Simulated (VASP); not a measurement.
# ZrFePb2O6 (a cell with a defect) in VASP: further runs, part 2 of 2

VASP 6.6.1. The steps go on from the part before.

## 3. Single point, PBE+U, collinear spin, ferromagnetic start

The input, INCAR:

```
ALGO = Normal
EDIFF = 1E-6
ENCUT = 520
GGA = PE
GGA_COMPAT = False
ISIF = 2
ISMEAR = -1
ISPIN = 2
LASPH = True
LCHARG = True
LDAU = True
LDAUJ = 0 0 0 0
LDAUL = -1 -1 -1 2
LDAUPRINT = 1
LDAUTYPE = 2
LDAUU = 0 0 0 3
LELF = True
LMAXMIX = 4
LORBIT = 11
LREAL = False
LVHAR = True
LWAVE = False
MAGMOM = 0 0 0 0 0 0 0 0 0 2
NBANDS = 57
NELM = 200
PREC = Accurate
SIGMA = 0.02
```

The input, KPOINTS:

```
k-points
0
Gamma
  3 2 2
```

The input, POSCAR:

```
ZrFePb2O6
1.0
    4.1340000000      0.0000000000      0.0000000000
    0.0000000000      5.8900000000      0.0000000000
    0.0000000000      0.0000000000      5.8970000000
Pb O Zr Fe
2 6 1 1
Direct
    0.9968171500      0.0157058700      0.9965437200
    0.0065115100      0.5084064300      0.5024296300
    0.4808347200      0.2628680800      0.2134458400
    0.5059865800      0.7439535800      0.2233607500
    0.9940592100      0.5023366800      0.9783567800
    0.5143185800      0.7599181900      0.7174416200
    0.4939448100      0.2357381300      0.7292261300
    0.0035026400      0.9957908100      0.4793704500
    0.4919395200      0.4947165600      0.9653618500
    0.4960415100      0.9957286600      0.4685153100
```

Potentials or basis: VASP PAW PBE potentials, release 64 (Pb_d, O, Zr_sv, Fe).

Command:

```
$ cat potpaw_PBE.64/Pb_d/POTCAR potpaw_PBE.64/O/POTCAR potpaw_PBE.64/Zr_sv/POTCAR potpaw_PBE.64/Fe/POTCAR > POTCAR
$ mpirun -np 1 vasp_std > vasp.out
```

OUTCAR:

```text
EDIFF = 1E-6
   ENCUT = 520
   GGA = PE
   ISIF = 2
   ISMEAR = -1
   ISPIN = 2
   LASPH = True
   LORBIT = 11
   LREAL = False
   NELM = 200
   PREC = Accurate

 ion  position               nearest neighbor table
   1  0.997  0.016  0.997-   3 2.79   8 2.85   5 2.87   3 2.88   7 2.90   4 2.91   7 2.91   4 2.96
                             6 2.99   5 3.03   8 3.05  10 3.47  10 3.47   9 3.49   9 3.51   9 3.69
   2  0.007  0.508  0.502-   5 2.81   6 2.82   6 2.87   8 2.87   7 2.90   3 2.97   7 2.98   4 2.98
                             4 2.99   8 3.02   9 3.39   9 3.46  10 3.52  10 3.57   9 3.75   9 3.82
   3  0.481  0.263  0.213-   9 2.00  10 2.18   1 2.79   1 2.88   2 2.97
   4  0.506  0.744  0.223-  10 2.07   9 2.11   1 2.91   1 2.96   2 2.98   2 2.99
   5  0.994  0.502  0.978-   9 2.06   9 2.08   2 2.81   1 2.87   1 3.03
   6  0.514  0.760  0.717-  10 2.02   9 2.14   2 2.82   2 2.87   1 2.99
   7  0.494  0.236  0.729-   9 2.07  10 2.09   1 2.90   2 2.90   1 2.91   2 2.98
   8  0.004  0.996  0.479-  10 2.04  10 2.10   1 2.85   2 2.87   2 3.02   1 3.05
[... 1179 lines left out ...]
      direct lattice vectors                 reciprocal lattice vectors
     4.134000000  0.000000000  0.000000000     0.241896468  0.000000000  0.000000000
     0.000000000  5.890000000  0.000000000     0.000000000  0.169779287  0.000000000
     0.000000000  0.000000000  5.897000000     0.000000000  0.000000000  0.169577751

 POSITION                                       TOTAL-FORCE (eV/Angst)
 -----------------------------------------------------------------------------------
      4.12084      0.09251      5.87662        -0.026480     -0.144815      0.062279
      0.02692      2.99451      2.96283        -0.054071      0.280554     -0.382296
      1.98777      1.54829      1.25869         0.179967     -1.941266      1.563155
      2.09175      4.38189      1.31716        -0.110367      1.466594      0.979450
      4.10944      2.95876      5.76937         0.026969     -0.020236     -0.591763
      2.12619      4.47592      4.23075        -0.234927      0.040367     -0.811883
      2.04197      1.38850      4.30025         0.043001     -0.318199     -1.095079
      0.01448      5.86521      2.82685         0.089597      0.034226     -0.474843
      2.03368      2.91388      5.69274         0.217879      0.848067      0.370709
      2.05064      5.86484      2.76283        -0.131569     -0.245292      0.380270
 -----------------------------------------------------------------------------------
    total drift:                               -0.000092      0.000223     -0.000207

  FREE ENERGIE OF THE ION-ELECTRON SYSTEM (eV)
  ---------------------------------------------------
  free  energy   TOTEN  =       -68.3838870169 eV

  energy  without entropy=      -68.3807762230  energy(sigma->0) =      -68.38233162

 total charge

# of ion       s       p       d       tot
------------------------------------------
    1        1.523   0.306   9.850  11.678
    2        1.521   0.310   9.849  11.680
    3        1.574   3.390   0.000   4.965
    4        1.572   3.366   0.000   4.938
    5        1.570   3.469   0.000   5.039
    6        1.574   3.368   0.000   4.941
    7        1.573   3.381   0.000   4.954
    8        1.572   3.321   0.000   4.893
    9        2.201   6.078   1.485   9.763
   10        0.342   0.468   5.705   6.514
--------------------------------------------------
tot         15.022  27.456  26.889  69.366

 magnetization (x)

# of ion       s       p       d       tot
------------------------------------------
    1        0.003   0.004   0.000   0.007
    2        0.002   0.005   0.000   0.008
    3        0.003  -0.025   0.000  -0.022
    4        0.004  -0.008   0.000  -0.004
    5       -0.000  -0.003   0.000  -0.003
    6        0.005  -0.011   0.000  -0.007
    7        0.004  -0.019   0.000  -0.014
    8        0.010   0.081   0.000   0.091
    9        0.005  -0.007   0.044   0.042
   10        0.026   0.023   3.823   3.873
--------------------------------------------------
tot          0.063   0.041   3.868   3.972
```

stdout:

```text
POSCAR found type information on POSCAR PbO ZrFe
 POSCAR found :  4 types and      10 ions
 scaLAPACK will be used
 LDA part: xc-table for (Slater+PW92), standard interpolation
 POSCAR, INCAR and KPOINTS ok, starting setup
 FFT: planning ... GRIDC
 FFT: planning ... GRID_SOFT
 FFT: planning ... GRID
 WAVECAR not read
 entering main loop
```

Wall time 6.1 min (1 thread of Oxide Virtual Turin-like, shared host); peak memory 0.35 GiB.

What came out:

| Quantity | Value |
| --- | --- |
| Free energy | -68.3839 eV |
| Pressure | -6.6 GPa |
| Largest force | 2.499 eV/Å |
| Net moment | 4.05 μB per cell |
| Site moments | Pb +0.01; O -0.02, -0.00, -0.01, +0.09 (each value once); Zr +0.04; Fe +3.87 μB |
| Valence electrons inside the program's atomic spheres | Pb 11.68; O 4.96, 4.94, 5.04, 4.95, 4.89 (each value once); Zr 9.76; Fe 6.51 |

Forces on the atoms (eV/Å):
```
Pb  -0.026 -0.145  0.062
Pb  -0.054  0.281 -0.382
O    0.180 -1.941  1.563
O   -0.110  1.467  0.979
O    0.027 -0.020 -0.592
O   -0.235  0.040 -0.812
O    0.043 -0.318 -1.095
O    0.090  0.034 -0.475
Zr   0.218  0.848  0.371
Fe  -0.132 -0.245  0.380
```

Stress tensor (GPa, compression positive):
```
-5.57  0.08  0.14
 0.08 -7.26 -0.66
 0.14 -0.66 -6.86
```

Eigenvalues of the final occupation matrices:
```csv
site,spin,trace,eigenvalues
site 10 d,1,4.77,0.93 0.93 0.97 0.97 0.97
site 10 d,2,0.95,0.11 0.13 0.14 0.27 0.30
```

Caveat: the k points lie up to 0.53 Å⁻¹ apart; spin-orbit coupling is left out, which moves the levels of the heavy elements.

## 4. Single point, PBE+U, collinear spin, ferromagnetic start

The input, INCAR:

```
SYSTEM = ZrFePb2O6
PREC = Accurate
ENCUT = 520
EDIFF = 1E-6
ISMEAR = -1
SIGMA = 0.02
LREAL = .FALSE.
LASPH = .TRUE.
NELM = 200
ALGO = Normal
ISIF = 2
LWAVE = .FALSE.
LCHARG = .FALSE.
ISPIN = 2
MAGMOM = 0 0 0 0 0 0 0 0 0 4
LORBIT = 11
LMAXMIX = 4
LDAU = .TRUE.
LDAUTYPE = 2
LDAUL = -1 -1 -1 2
LDAUU = 0 0 0 3
LDAUJ = 0 0 0 0
LDAUPRINT = 1
GGA = PE
NBANDS = 57
GGA_COMPAT = .FALSE.
```

The input, KPOINTS:

```
Automatic mesh
0
G
  3 2 2
  0 0 0
```

POSCAR is that of step 3.

Command:

```
$ cat potpaw_PBE.64/Pb_d/POTCAR potpaw_PBE.64/O/POTCAR potpaw_PBE.64/Zr_sv/POTCAR potpaw_PBE.64/Fe/POTCAR > POTCAR
$ mpirun -np 1 vasp_std > vasp.out
```

Wall time 6.6 min (1 thread of Oxide Virtual Turin-like, shared host); peak memory 0.35 GiB.

The run converged. Its results:

- Free energy: -68.3839 eV
- Pressure: -6.6 GPa
- Largest force: 2.499 eV/Å
- Net moment: 4.05 μB per cell
- Site moments: Pb +0.01; O -0.02, -0.00, -0.01, +0.09 (each value once); Zr +0.04; Fe +3.87 μB
- Valence electrons inside the program's atomic spheres: Pb 11.68; O 4.96, 4.94, 5.04, 4.95, 4.89 (each value once); Zr 9.76; Fe 6.51

Forces on the atoms (eV/Å):
```
Pb  -0.026 -0.145  0.062
Pb  -0.054  0.281 -0.382
O    0.180 -1.941  1.563
O   -0.110  1.467  0.979
O    0.027 -0.020 -0.592
O   -0.235  0.040 -0.812
O    0.043 -0.318 -1.095
O    0.090  0.034 -0.475
Zr   0.218  0.848  0.371
Fe  -0.132 -0.245  0.380
```

Stress tensor (GPa, compression positive):
```
-5.57  0.08  0.14
 0.08 -7.26 -0.66
 0.14 -0.66 -6.86
```

Levels at points of the mesh, in eV from the Fermi level:
Spin up:
```tsv
k point	band 40	band 41	band 42	band 43	band 44	band 45	band 46	band 47	band 48	band 49
(0.00, 0.00, 0.00)	-1.05	-1.01	-0.78	-0.76	-0.57	-0.16	4.24	4.41	4.45	4.59
(0.00, 0.50, 0.00)	-0.82	-0.74	-0.62	-0.59	-0.48	0.18	3.84	4.08	4.42	4.47
(0.00, 0.00, 0.50)	-0.85	-0.69	-0.63	-0.61	-0.55	0.18	3.78	4.16	4.31	4.65
(0.00, 0.50, 0.50)	-0.81	-0.76	-0.74	-0.54	-0.15	-0.14	2.47	2.62	4.41	4.55
```
Spin down:
| k point | band 38 | band 39 | band 40 | band 41 | band 42 | band 43 |
| --- | --- | --- | --- | --- | --- | --- |
| (0.00, 0.00, 0.00) | -0.78 | -0.61 | -0.11 | 1.09 | 1.12 | 1.25 |
| (0.00, 0.50, 0.00) | -0.70 | -0.58 | -0.39 | 1.24 | 1.30 | 1.35 |
| (0.00, 0.00, 0.50) | -0.72 | -0.59 | -0.39 | 1.25 | 1.29 | 1.35 |
| (0.00, 0.50, 0.50) | -0.55 | -0.04 | -0.03 | 1.09 | 1.11 | 1.21 |

Eigenvalues of the final occupation matrices:
| site | spin | trace | eigenvalues |
| --- | --- | --- | --- |
| site 10 d | 1 | 4.77 | 0.93 0.93 0.97 0.97 0.97 |
| site 10 d | 2 | 0.95 | 0.11 0.13 0.14 0.27 0.30 |

Caveat: the k points lie up to 0.53 Å⁻¹ apart; spin-orbit coupling is left out, which moves the levels of the heavy elements.
